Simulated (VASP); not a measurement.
Wanted: the native input for a VASP 6.6.1 run.

```yaml
Task: single point
Functional: PBE
Potentials_or_basis: VASP PAW PBE potentials, release 64 (Cd, Te, S)
Cutoff: 520 eV
k_mesh: 4 × 4 × 4
Occupations: gaussian, width 0.1 eV
Spin: no spin polarisation
Dipole_correction: no
Further_INCAR_settings: ALGO = Normal; EDIFF = 1e-06; NBANDS = 30
```

The structure of CdTeS4 lies in POSCAR:

```
CdTeS4
1.0
    0.0000000000      4.1103442400      4.1103442400
    4.1103442400      0.0000000000      4.1103442400
    4.1103442400      4.1103442400      0.0000000000
Cd Te S
1 1 4
Direct
    0.7500000000      0.7500000000      0.7500000000
    0.0000000000      0.0000000000      0.0000000000
    0.3750000000      0.3750000000      0.8750000000
    0.3750000000      0.8750000000      0.3750000000
    0.8750000000      0.3750000000      0.3750000000
    0.3750000000      0.3750000000      0.3750000000
```

The cell was generated, and may not be a known phase.

One way to write it, as run:

INCAR

```
PREC = Accurate
ENCUT = 520
EDIFF = 1E-6
ISMEAR = 0
SIGMA = 0.1
LREAL = F
LASPH = T
NELM = 100
ALGO = Normal
ISIF = 2
LWAVE = F
LCHARG = F
GGA = PE
NBANDS = 30
```

KPOINTS

```
regular mesh
0
Gamma
  4 4 4
```

Potentials or basis: VASP PAW PBE potentials, release 64 (Cd, Te, S).

The run is started by

```console
$ cat potpaw_PBE.64/Cd/POTCAR potpaw_PBE.64/Te/POTCAR potpaw_PBE.64/S/POTCAR > POTCAR
$ mpirun -np 1 vasp_std > vasp.out
```

It gave:

The pressure is -6.4 GPa. The band gap on the k mesh is zero (bands 21 and 22 overlap by 0.74 eV).

Caveat: the cell stands under tension; semilocal functionals underestimate gaps, and a narrow one can read as zero; spin-orbit coupling is left out, which moves the levels of the heavy elements.

Wall time 22 s on 1 thread of Intel(R) Xeon(R) 6975P-C (Granite Rapids) (shared host), peak memory 0.32 GiB.
